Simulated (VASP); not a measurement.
Crystal: Hg.

```xyz
2
Lattice="3.1955 0.0000 0.0000 -1.5977 2.7674 0.0000 0.0000 0.0000 5.2182" Properties=species:S:1:pos:R:3 pbc="T T T"
Hg    0.0000    1.8449    1.3046
Hg    1.5977    0.9225    3.9137
```

* Program: VASP 6.6.1
* Task: relaxation of cell and atoms
* Functional: BLYP
* Potentials or basis: VASP PAW PBE potentials, release 64 (Hg)
* Cutoff: 600 eV
* k mesh: 11 × 11 × 6
* Occupations: fermi-dirac, width 0.1 eV
* Spin: no spin polarisation

At the start: pressure 13.4 GPa; volume 23.07 Å³/atom.

**Question.** Where does the relaxation end?

**Answer.** Over 9 steps the energy falls by 460.8 meV/atom and the volume is 48.88 Å³/atom (+111.8 %); space group P6_3/mmc (No. 194, to 0.1 Å) before and after.

The path:
```
step  energy change (eV)  largest force (eV/Å)  pressure (GPa)  volume (Å³)
   1              0.0000                0.0000           13.39        46.15
   2             -0.6515                0.0000            3.74        60.25
   3             -0.8035                0.0000            1.77        69.53
   4             -0.9163                0.0000            0.23        90.84
   5             -0.9210                0.0000            0.06        95.80
   6             -0.9214                0.0000            0.00        97.73
   7             -0.9214                0.0000            0.00        97.73
   8             -0.9215                0.0000            0.00        97.74
   9             -0.9216                0.0000            0.00        97.75
```

Final structure:
```
Hg
1.0
     4.11334    0.00000    0.00000
    -2.05667    3.56225    0.00000
     0.00000    0.00000    6.67115
Hg
2
Direct
  0.33333 0.66667 0.25000
  0.66667 0.33333 0.75000
```

Caveat: the volume moved by over 15 % at a fixed basis, so the end points are rough; the PAW data sets were made with another functional, which shifts forces and pressure a little.

Time and hardware: the BLYP cell relaxation behind this (2 atoms in its input) took 5.9 min of wall time on one MPI rank of Intel Xeon Platinum 8488C (Sapphire Rapids). Command: `mpirun -np 1 vasp_std > vasp.out`. The host was shared with other jobs.
